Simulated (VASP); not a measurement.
# GaAs in VASP: single point with PBEsol

Aim: the single point of GaAs with PBEsol.

All numbers are computed with VASP 6.6.1; they aren't measurements. Logs are shortened: lines on timing, memory, paths and dates and some standing lists are left out, and cuts for length are marked.

## Step 1: The cell of the first run

The cell holds a slab with vacuum, 28 atoms: a = 3.990 Å, b = 6.570 Å, c = 35.885 Å, α = 90.00°, β = 90.00°, γ = 90.00°.

## Step 2: Single point, PBEsol

INCAR

```
SYSTEM = GaAs
  PREC = Accurate
  ENCUT = 400
  EDIFF = 1E-6
  ISMEAR = 0
  SIGMA = 0.03
  LREAL = .False.
  LASPH = .True.
  NELM = 120
  ALGO = Normal
  ISIF = 2
  LWAVE = .False.
  LCHARG = .False.
  LDIPOL = .True.
  IDIPOL = 3
  DIPOL = 0.5 0.5 0.500
  GGA = PS
  NBANDS = 146
  GGA_COMPAT = .False.
  NELMDL = -8
```

KPOINTS

```
Automatic mesh
0
Gamma
  5 3 1
  0 0 0
```

POSCAR

```
GaAs
1.0
    3.9901036123      0.0000000000      0.0000000000
    0.0000000000      6.5701706097      0.0000000000
    0.0000000000      0.0000000000     35.8850682964
Ga As
14 14
Direct
    0.5000000000     -0.0539367179      0.2105539590
    1.0000000000      0.5206695878      0.2253206456
    1.0000000000      0.0004547277      0.2921642709
    0.5000000000      0.5028472450      0.3234550807
    0.5000000000      0.0017813439      0.3880811858
    1.0000000000      0.5027967671      0.4197778486
    1.0000000000      0.0028660232      0.4840777136
    0.5000000000      0.5028653546      0.5159242523
    0.5000000000      0.0027923303      0.5802245495
    1.0000000000      0.5017762919      0.6119200147
    1.0000000000      0.0028389641      0.6765474980
    0.5000000000      0.5004437056      0.7078348431
    0.5000000000      0.0206524603      0.7746820047
    1.0000000000      0.4460442446      0.7894429189
    0.5000000000      0.6071605222      0.1882548720
    1.0000000000      0.1360649536      0.2273922276
    1.0000000000      0.6258205168      0.2913252483
    0.5000000000      0.1280625124      0.3238492416
    0.5000000000      0.6285095487      0.3877213717
    1.0000000000      0.1288280533      0.4199296547
    1.0000000000      0.6291325244      0.4839015778
    0.5000000000      0.1291318898      0.5160975687
    0.5000000000      0.6288242983      0.5800690501
    1.0000000000      0.1285052401      0.6122781325
    1.0000000000      0.6280561046      0.6761488449
    0.5000000000      0.1258119982      0.7086749532
    0.5000000000      0.6360516447      0.7726044754
    1.0000000000      0.1071478647      0.8117459958
```

Potentials or basis: VASP PAW PBE potentials, release 64 (Ga_d, As).

Started as:

```
> cat potpaw_PBE.64/Ga_d/POTCAR potpaw_PBE.64/As/POTCAR > POTCAR
> mpirun -np 1 vasp_std > vasp.out
```

OUTCAR:

```text
SYSTEM = GaAs
   PREC = Accurate
   ENCUT = 400
   EDIFF = 1E-6
   ISMEAR = 0
   LREAL = .False.
   LASPH = .True.
   NELM = 120
   ISIF = 2
   GGA = PS
   NELMDL = -8

 ion  position               nearest neighbor table
   1  0.500  0.946  0.211-  15 2.37  16 2.43  16 2.43
   2  0.000  0.521  0.225-  15 2.46  15 2.46  17 2.47  16 2.53
   3  0.000  0.000  0.292-  18 2.44  18 2.44  17 2.46  16 2.49
   4  0.500  0.503  0.323-  17 2.44  17 2.44  19 2.45  18 2.46
   5  0.500  0.002  0.388-  20 2.45  20 2.45  18 2.45  19 2.45
   6  0.000  0.503  0.420-  21 2.45  19 2.45  19 2.45  20 2.46
   7  0.000  0.003  0.484-  20 2.45  22 2.45  22 2.45  21 2.46
   8  0.500  0.503  0.516-  23 2.45  21 2.45  21 2.45  22 2.46
   9  0.500  0.003  0.580-  22 2.45  24 2.45  24 2.45  23 2.46
  10  0.000  0.502  0.612-  23 2.45  23 2.45  25 2.45  24 2.45
  11  0.000  0.003  0.677-  26 2.44  26 2.44  24 2.45  25 2.46
  12  0.500  0.500  0.708-  25 2.44  25 2.44  26 2.46  27 2.49
  13  0.500  0.021  0.775-  28 2.46  28 2.46  26 2.47  27 2.53
  14  0.000  0.446  0.789-  28 2.37  27 2.43  27 2.43
  15  0.500  0.607  0.188-   1 2.37   2 2.46   2 2.46
  16  0.000  0.136  0.227-   1 2.43   1 2.43   3 2.49   2 2.53
  17  0.000  0.626  0.291-   4 2.44   4 2.44   3 2.46   2 2.47
  18  0.500  0.128  0.324-   3 2.44   3 2.44   5 2.45   4 2.46
  19  0.500  0.629  0.388-   6 2.45   6 2.45   4 2.45   5 2.45
  20  0.000  0.129  0.420-   5 2.45   5 2.45   7 2.45   6 2.46
  21  0.000  0.629  0.484-   6 2.45   8 2.45   8 2.45   7 2.46
  22  0.500  0.129  0.516-   9 2.45   7 2.45   7 2.45   8 2.46
  23  0.500  0.629  0.580-   8 2.45  10 2.45  10 2.45   9 2.46
  24  0.000  0.129  0.612-   9 2.45   9 2.45  11 2.45  10 2.45
  25  0.000  0.628  0.676-  12 2.44  12 2.44  10 2.45  11 2.46
  26  0.500  0.126  0.709-  11 2.44  11 2.44  12 2.46  13 2.47
  27  0.500  0.636  0.773-  14 2.43  14 2.43  12 2.49  13 2.53
  28  0.000  0.107  0.812-  14 2.37  13 2.46  13 2.46

  LATTYP: Found a simple orthorhombic cell.
 ALAT       =     3.9901036123
 B/A-ratio  =     1.6466165413
 C/A-ratio  =     8.9935179091

  Lattice vectors:

 A1 = (   3.9901036123,   0.0000000000,   0.0000000000)
 A2 = (   0.0000000000,   6.5701706097,   0.0000000000)
 A3 = (   0.0000000000,   0.0000000000,  35.8850682964)

Analysis of symmetry for initial positions (statically):
=====================================================================
 Subroutine PRICEL returns:
 Original cell was already a primitive cell.

 Routine SETGRP: Setting up the symmetry group for a
 simple orthorhombic supercell.

 Subroutine GETGRP returns: Found  2 space group operations
 (whereof  2 operations were pure point group operations)
 out of a pool of  8 trial point group operations.

The static configuration has the point symmetry C_1h.

Analysis of symmetry for dynamics (positions and initial velocities):
=====================================================================
 Subroutine PRICEL returns:
 Original cell was already a primitive cell.

 Routine SETGRP: Setting up the symmetry group for a
 simple orthorhombic supercell.

 Subroutine GETGRP returns: Found  2 space group operations
 (whereof  2 operations were pure point group operations)
 out of a pool of  8 trial point group operations.

The dynamic configuration has the point symmetry C_1h.

 Subroutine INISYM returns: Found  2 space group operations
 (whereof  2 operations are pure point group operations),
 and found     1 'primitive' translations

----------------------------------------------------------------------------------------

                                     Primitive cell

  volume of cell :     940.7508

  direct lattice vectors                    reciprocal lattice vectors
     3.990103612  0.000000000  0.000000000     0.250620058  0.000000000  0.000000000
     0.000000000  6.570170610  0.000000000     0.000000000  0.152203049  0.000000000
     0.000000000  0.000000000 35.885068296     0.000000000  0.000000000  0.027866744

  length of vectors
     3.990103612  6.570170610 35.885068296     0.250620058  0.152203049  0.027866744

  position of ions in fractional coordinates (direct lattice)
     0.500000000  0.946063282  0.210553959
     0.000000000  0.520669588  0.225320646
     0.000000000  0.000454728  0.292164271
     0.500000000  0.502847245  0.323455081
     0.500000000  0.001781344  0.388081186
     0.000000000  0.502796767  0.419777849
[... 20 lines left out ...]
     0.500000000  0.636051645  0.772604475
     0.000000000  0.107147865  0.811745996

  ion indices of the primitive-cell ions
   primitive index   ion index
                 1           1
                 2           2
                 3           3
                 4           4
                 5           5
                 6           6
[... 20 lines left out ...]
                27          27
                28          28

----------------------------------------------------------------------------------------

 KPOINTS: Automatic mesh

Automatic generation of k-mesh.
 Grid dimensions read from file:
 generate k-points for:    5    3    1

 Generating k-lattice:

  Cartesian coordinates                     Fractional coordinates (reciprocal lattice)
     0.050124012  0.000000000  0.000000000     0.200000000  0.000000000  0.000000000
     0.000000000  0.050734350  0.000000000     0.000000000  0.333333333  0.000000000
     0.000000000  0.000000000  0.027866744     0.000000000  0.000000000  1.000000000

  Length of vectors
     0.050124012  0.050734350  0.027866744

  Shift w.r.t. Gamma in fractional coordinates (k-lattice)
     0.000000000  0.000000000  0.000000000

 Subroutine IBZKPT returns following result:
 ===========================================

 Found      6 irreducible k-points:

 Following reciprocal coordinates:
            Coordinates               Weight
  0.000000  0.000000  0.000000      1.000000
  0.200000  0.000000  0.000000      2.000000
  0.400000  0.000000  0.000000      2.000000
  0.000000  0.333333  0.000000      2.000000
  0.200000  0.333333  0.000000      4.000000
  0.400000  0.333333  0.000000      4.000000
   k-points           NKPTS =      6   k-points in BZ     NKDIM =      6   number of bands    NBANDS=    146
   number of dos      NEDOS =    301   number of ions     NIONS =     28
   total plane-waves  NPLWV = 322560
   dimension x,y,z NGX =    28 NGY =   48 NGZ =  240
   dimension x,y,z NGXF=    56 NGYF=   96 NGZF=  480
   ions per type =              14  14
   NGX,Y,Z   is equivalent  to a cutoff of  11.67, 12.15, 11.12 a.u.
   NGXF,Y,Z  is equivalent  to a cutoff of  23.33, 24.29, 22.24 a.u.
 SYSTEM =  GaAs
   PREC   = accura    normal or accurate (medium, high low for compatibility)
   ISTART =      0    job   : 0-new  1-cont  2-samecut
   ICHARG =      2    charge: 1-file 2-atom 10-const
   ISPIN  =      1    spin polarized calculation?
   LNONCOLLINEAR =      F non collinear calculations
   LSORBIT =      F    spin-orbit coupling
   LASPH  =      T    aspherical Exc in radial PAW
   ENCUT  =  400.0 eV  29.40 Ry    5.42 a.u.   6.51 10.71 58.52*2*pi/ulx,y,z
   NELM   =    120;   NELMIN=  2; NELMDL= -8     # of ELM steps
   EDIFF  = 0.1E-05   stopping-criterion for ELM
   LREAL  =      F    real-space projection
   EDIFFG = 0.1E-04   stopping-criterion for IOM
   NSW    =      0    number of steps for IOM
   IBRION =     -1    ionic relax: 0-MD 1-quasi-New 2-CG
   NFREE  =      0    steps in history (QN), initial steepest desc. (CG)
   ISIF   =      2    stress and relaxation
   ISYM   =      2    0-nonsym 1-usesym 2-fastsym
   POTIM  = 0.5000    time-step for ionic-motion
   TEBEG  =    0.0;   TEEND  =   0.0 temperature during run
   PSTRESS=    0.0 pullay stress
   NELECT =     252.0000    total number of electrons
   NUPDOWN=      -1.0000    fix difference up-down
   EMIN   =  10.00;   EMAX   =-10.00  energy-range for DOS
   EFERMI =   0.00;   METHOD = LEGACY
   ISMEAR =     0;   SIGMA  =   0.03  broadening in eV -4-tet -1-fermi 0-gaus
   EFERMI_NEDOS =   21; number of points for ismear=-14 and -15
   IALGO  =     38    algorithm
   IMIX   =      4    mixing-type and parameters
     AMIX     =   0.40;   BMIX     =  1.00
     AMIX_MAG =   1.60;   BMIX_MAG =  1.00
  volume/ion in A,a.u.               =      33.60       226.73
  Fermi-wavevector in a.u.,A,eV,Ry     =   1.055318  1.994262 15.152764  1.113697
  Thomas-Fermi vector in A             =   2.190512
   LORBIT       =      0    0 simple, 1 ext, 2 COOP (PROOUT), +10 PAW based schemes
   GGA     = PS    functional components
   LHFCALC =     F    Hartree Fock is set to
   AEXX    =    0.0000 exact exchange contribution
   IVDW    =     0    specifies the selected vdW correction
   LEPSILON=     F    determine dielectric tensor
   LRPA    =     F    only Hartree local field effects (RPA)
 non-spin polarized calculation
 Gauss-broadening in eV      SIGMA  =   0.03
  energy-cutoff  :      400.00
  volume of cell :      940.75
 maximum number of plane-waves:     17161
 NGX is ok and might be reduce to    28
   NGX = 13   NGY = 21   NGZ =117

 dipolmoment           0.000000      0.000000      0.000000 electrons x Angstroem

 number of electron     252.0000059 magnetization

 dipolmoment           0.000000      0.000000     -0.000088 electrons x Angstroem

 Free energy of the ion-electron system (eV)
  ---------------------------------------------------
  ext. energy  EPLUGINS =         0.00000000
  ---------------------------------------------------
  free energy    TOTEN  =      -124.82551754 eV

  energy without entropy =     -124.82551754  energy(sigma->0) =     -124.82551754

 E-fermi :   1.1902     XC(G=0):  -6.9251

 val. band max:        1.0315280199   @ k =   0.0000   0.0000   0.0000
 cond. band min:       1.6877925345   @ k =   0.0000   0.0000   0.0000
 fundamental gap:      0.6562645146
 Fermi energy:         1.1902040764

 k-point     1 :       0.0000    0.0000    0.0000
  band No.  band energies     occupation
      1     -14.1435      2.00000
      2     -14.1429      2.00000
      3     -14.0276      2.00000
      4     -14.0270      2.00000
      5     -14.0231      2.00000
      6     -14.0225      2.00000
[... 835 lines left out ...]
    137       3.4428      0.00000
    138       3.5689      0.00000
 [bands above 138 left out]

------------------------ aborting loop because EDIFF is reached ----------------------------------------

 vacuum level on the upper side and lower side of the slab       (xc-potential included)        -0.151        -0.151

  FORCE on cell =-STRESS in cart. coord.  units (eV):
  Direction    XX          YY          ZZ          XY          YZ          ZX
  --------------------------------------------------------------------------------------
  -------------------------------------------------------------------------------------
  Total       -1.4163316     -1.3375242     -0.3152115      0.0000000      0.0038426      0.0000000
  in kB       -2.4121313     -2.2779156     -0.5368316      0.0000000      0.0065442      0.0000000
  external PRESSURE =      -1.7422928 kB  Pullay stress =       0.0000000 kB

 VOLUME and BASIS-vectors are now :
 -----------------------------------------------------------------------------
  energy-cutoff  :      400.00
  volume of cell :      940.75
      direct lattice vectors                 reciprocal lattice vectors
     3.990103612  0.000000000  0.000000000     0.250620058  0.000000000  0.000000000
     0.000000000  6.570170610  0.000000000     0.000000000  0.152203049  0.000000000
     0.000000000  0.000000000 35.885068296     0.000000000  0.000000000  0.027866744

 POSITION                                       TOTAL-FORCE (eV/Angst)
 -----------------------------------------------------------------------------------
      1.99505      6.21580      7.55574         0.000000     -0.038969     -0.041934
      0.00000      3.42089      8.08565         0.000000     -0.004767     -0.003533
      0.00000      0.00299     10.48433         0.000000     -0.023846      0.026045
      1.99505      3.30379     11.60721         0.000000      0.004597     -0.003124
      1.99505      0.01170     13.92632         0.000000      0.008716     -0.017032
      0.00000      3.30346     15.06376         0.000000      0.009969     -0.009915
[... 20 lines left out ...]
      1.99505      4.17897     27.72496         0.000000     -0.023326      0.023347
      0.00000      0.70398     29.12956         0.000000      0.038925     -0.039056
 -----------------------------------------------------------------------------------
    total drift:                                0.000000      0.005913      0.000051

  FREE ENERGIE OF THE ION-ELECTRON SYSTEM (eV)
  ---------------------------------------------------
  free  energy   TOTEN  =      -124.8255175363 eV

  energy  without entropy=     -124.8255175363  energy(sigma->0) =     -124.82551754

 vacuum level on the upper side and lower side of the slab         5.730         5.730
```

Run time: 59 min. Hardware: 1 thread of Intel Xeon 8259CL, shared host; peak memory 0.86 GiB.

Results:

```
Free energy            : -124.8255 eV
Largest force          : 0.060 eV/Å
Band gap on the k mesh : 0.66 eV
```

Forces in eV/Å, atoms in the order of the input:
```
Ga   0.000 -0.039 -0.042
Ga   0.000 -0.005 -0.004
Ga   0.000 -0.024  0.026
Ga   0.000  0.005 -0.003
Ga   0.000  0.009 -0.017
Ga   0.000  0.010 -0.010
Ga   0.000  0.008  0.012
Ga   0.000  0.008 -0.014
Ga   0.000  0.010  0.009
Ga   0.000  0.009  0.016
Ga   0.000  0.005  0.002
Ga   0.000 -0.024 -0.027
Ga   0.000 -0.005  0.003
Ga   0.000 -0.039  0.042
As   0.000  0.039  0.039
As   0.000 -0.023 -0.023
As   0.000  0.032 -0.049
As   0.000  0.041  0.044
As   0.000 -0.040  0.019
As   0.000  0.003 -0.011
As   0.000 -0.015  0.023
As   0.000 -0.015 -0.022
As   0.000  0.003  0.013
As   0.000 -0.040 -0.018
As   0.000  0.041 -0.043
As   0.000  0.032  0.050
As   0.000 -0.023  0.023
As   0.000  0.039 -0.039
```

Levels at points of the mesh, in eV from the valence-band top:
```csv
k point,band 124,band 125,band 126,band 127,band 128,band 129
"(0.00, 0.00, 0.00)",-0.20,-0.12,0.00,0.66,0.85,1.14
```

Caveat: the PAW data sets were made with another functional, which shifts forces and pressure a little.
